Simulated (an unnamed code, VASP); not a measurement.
# SiO2 in VASP and in the unnamed code

```xyz
6
Lattice="4.1667 0.0000 0.0000 0.0000 4.1667 0.0000 0.0000 0.0000 2.6645" Properties=species:S:1:pos:R:3 pbc="T T T"
Si    0.0000    0.0000    0.0000
Si    2.0833    2.0833    1.3322
O     1.2754    1.2754    0.0000
O     0.8079    3.3588    1.3322
O     2.8913    2.8913    0.0000
O     3.3588    0.8079    1.3322
```

Alike in both runs: task relaxation of the atoms; functional PBE; k mesh 7 × 7 × 11; occupations fermi-dirac, width 0.02 eV; no spin polarisation.

|  | VASP | unnamed code |
| --- | --- | --- |
| version | VASP 6.6.1 | unnamed code |
| potentials or method | VASP PAW PBE potentials, release 64 (Si, O) | plane-wave PAW, scalar-relativistic |
| plane-wave cutoff (eV) | 520 | 420 |
| valence electrons in the cell | 32 | 32 |

The unnamed code gave:

```
gap on the k mesh at the Fermi level, each at its own relaxed structure (eV) : 5.70
```

What did VASP give for the same quantities?

gap on the k mesh at the Fermi level, each at its own relaxed structure (eV): 5.68.

The unnamed code's warnings: stress scf threshold loose.

How long it took:

|  | VASP | unnamed code |
| --- | --- | --- |
| wall time | not given | 32 s |
| run on | 1 core | 1 thread |
| processor | AMD EPYC 7R13 (Zen 3) | Intel Xeon at 2.5 GHz (Skylake/Cascade Lake) |
| launch command | `mpirun -np 1 vasp_std > vasp.out` | `dft run input.yaml --threads 1 --pin off --max-ram 3072MiB --backend cpu --events-out ev --progress --plain --runs-dir out` |

Each run was timed once on a shared host, so it is rough. The unnamed code's time covers its whole relaxation, of 4 steps. The unnamed code was a development build.
